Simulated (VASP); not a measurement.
Mg3Te, 4 atoms in the cell. Symmetry: C2, No. 5, monoclinic system. Conventional cell: a = 11.910 Å, b = 4.447 Å, c = 4.532 Å, α = 90.00°, β = 111.49°, γ = 90.00°. Within 4.0 Å of Mg (site symmetry 2) lie 4 Te at 3.04 to 3.32 Å and 8 Mg at 3.40 to 3.82 Å. Mg (site symmetry 1) has 8 Mg at 3.16 to 3.82 Å and 4 Te at 3.40 to 3.74 Å within 4.2 Å. Te (site symmetry 2) has 12 Mg at 3.04 to 3.74 Å within 4.0 Å.  This cell differs from its parent crystal: strained and its atoms moved.

| Quantity | Value |
| --- | --- |
| Program | VASP 6.6.1 |
| Task | single point |
| Functional | PBE |
| Potentials or basis | VASP PAW PBE potentials, release 64 (Mg, Te) |
| Cutoff | 520 eV |
| k mesh | 12 × 12 × 12 |
| Occupations | gaussian, width 0.1 eV |
| Spin | no spin polarisation |
| Dipole correction | no |
| Further INCAR settings | ALGO = Fast; EDIFF = 1e-06; NBANDS = 14 |

Potentials or basis: VASP PAW PBE potentials, release 64 (Mg, Te).

Command:

```bash
$ cat potpaw_PBE.64/Mg/POTCAR potpaw_PBE.64/Te/POTCAR > POTCAR
$ mpirun -np 1 vasp_std > vasp.out
```

Hardware: 1 thread of Intel(R) Xeon(R) 6975P-C (Granite Rapids), with other jobs on the host.

Question: Estimate the wall time of this run.

Answer: Wall time 6.1 min on 1 thread of Intel(R) Xeon(R) 6975P-C (Granite Rapids), on a shared host, peak memory 0.92 GiB. Counts: scf iterations 12, k points 476.
